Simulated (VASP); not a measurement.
Set up this calculation in VASP 6.6.1, as the native input.

```
Task                   : single point
Functional             : PBE
Potentials or basis    : VASP PAW PBE potentials, release 64 (Hf_pv, Si, O)
Cutoff                 : 600 eV
k mesh                 : 3 × 3 × 3
Occupations            : gaussian, width 0.15 eV
Spin                   : no spin polarisation
Dipole correction      : no
Further INCAR settings : ALGO = Normal; EDIFF = 1e-06; NBANDS = 50
```

The structure of HfSiO4 lies in POSCAR:

```
HfSiO4
1.0
    0.0000000000      4.4913852564      4.4913852564
    4.4913852564      0.0000000000      4.4913852564
    4.4913852564      4.4913852564      0.0000000000
Hf Si O
2 2 8
Direct
    0.2500000000      0.2500000000      0.2500000000
    0.7500000000      0.7500000000      0.7500000000
    0.5000000000      0.5000000000      0.5000000000
    0.0000000000      0.0000000000      0.0000000000
    0.8745194427      0.8745194427      0.8745194427
    0.8745194427      0.8745194427      0.3764416719
    0.8745194427      0.3764416719      0.8745194427
    0.3764416719      0.8745194427      0.8745194427
    0.1254805573      0.1254805573      0.1254805573
    0.1254805573      0.1254805573      0.6235583281
    0.1254805573      0.6235583281      0.1254805573
    0.6235583281      0.1254805573      0.1254805573
```

The cell was generated, and may not be a known phase.

The input as run:

INCAR

```
SYSTEM = HfSiO4
PREC = Accurate ; ENCUT = 600
EDIFF = 1E-6 ; ISMEAR = 0
SIGMA = 0.15 ; LREAL = .FALSE.
LASPH = .TRUE. ; NELM = 120
ALGO = Normal ; ISIF = 2
LWAVE = .FALSE. ; LCHARG = .FALSE.
GGA = PE ; NBANDS = 50
GGA_COMPAT = .FALSE.
```

KPOINTS

```
Automatic mesh
0
G
  3 3 3
  0 0 0
```

Potentials or basis: VASP PAW PBE potentials, release 64 (Hf_pv, Si, O).

Launch:

```bash
$ cat potpaw_PBE.64/Hf_pv/POTCAR potpaw_PBE.64/Si/POTCAR potpaw_PBE.64/O/POTCAR > POTCAR
$ mpirun -np 1 vasp_std > vasp.out
```

Results of the run:

```
Pressure               : -0.4 GPa
Largest force          : 0.073 eV/Å
Band gap on the k mesh : zero (bands 38 and 39 overlap by 0.16 eV)
```

Caveat: the k points lie up to 0.40 Å⁻¹ apart; spin-orbit coupling is left out, which moves the levels of the heavy elements.

Run time: 2.5 min on 1 thread of Intel Xeon 8481C, on a shared host, peak memory 0.4 GiB.
